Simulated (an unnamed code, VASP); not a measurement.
**One calculation of MoSe3, two programs**

```xyz
4
Lattice="6.7000 0.0000 0.0000 -3.3500 5.8024 0.0000 0.0000 0.0000 3.0056" Properties=species:S:1:pos:R:3 pbc="T T T"
Mo    0.0000    0.0000    0.0000
Se    2.0021    0.0000    1.5028
Se   -1.0011    1.7339    1.5028
Se    2.3489    4.0685    1.5028
```

Alike in both runs: functional PBE; k mesh 6 × 6 × 12; occupations gaussian, width 0.1 eV; no spin polarisation.

The unnamed code relaxed the structure, and its values are those at the end. VASP's run is a single point on that final structure, the one shown.

```csv
,VASP,unnamed code
version,VASP 6.6.1,unnamed code
potentials or method,"VASP PAW PBE potentials, release 64 (Mo_sv, Se)","scalar-relativistic, plane waves, PAW"
plane-wave cutoff (eV),520,420
valence electrons in the cell,32,62
```

|  | VASP | unnamed code | unnamed code less VASP |
| --- | --- | --- | --- |
| gap on the k mesh at the Fermi level (eV) | none | none | - |
| pressure (GPa) | 0.1 | 0.0 | -0.12 |
| rms of the force components (eV/Å) | 0.014 | 0.000 | -0.0137 |

A gap of «none» marks a metal or a gap that the smearing closes. The functional is the same, so the differences come from potentials, cutoffs and numerics. VASP's potentials hold 32 valence electrons a cell and the unnamed code's 62, so a difference there can come from the potentials and not from the codes.

Cost of the runs:

- unnamed code: 52 s of wall time on 3 threads of an Arm Neoverse V1, started by `dft run input.yaml --threads 3 --pin off --max-ram 7680MiB --backend cpu --events-out ev --progress --plain --runs-dir out`.

Each run was timed once on a host shared with other jobs, which can slow it. The unnamed code's time covers its whole relaxation, of 7 steps. The unnamed code was a development build.
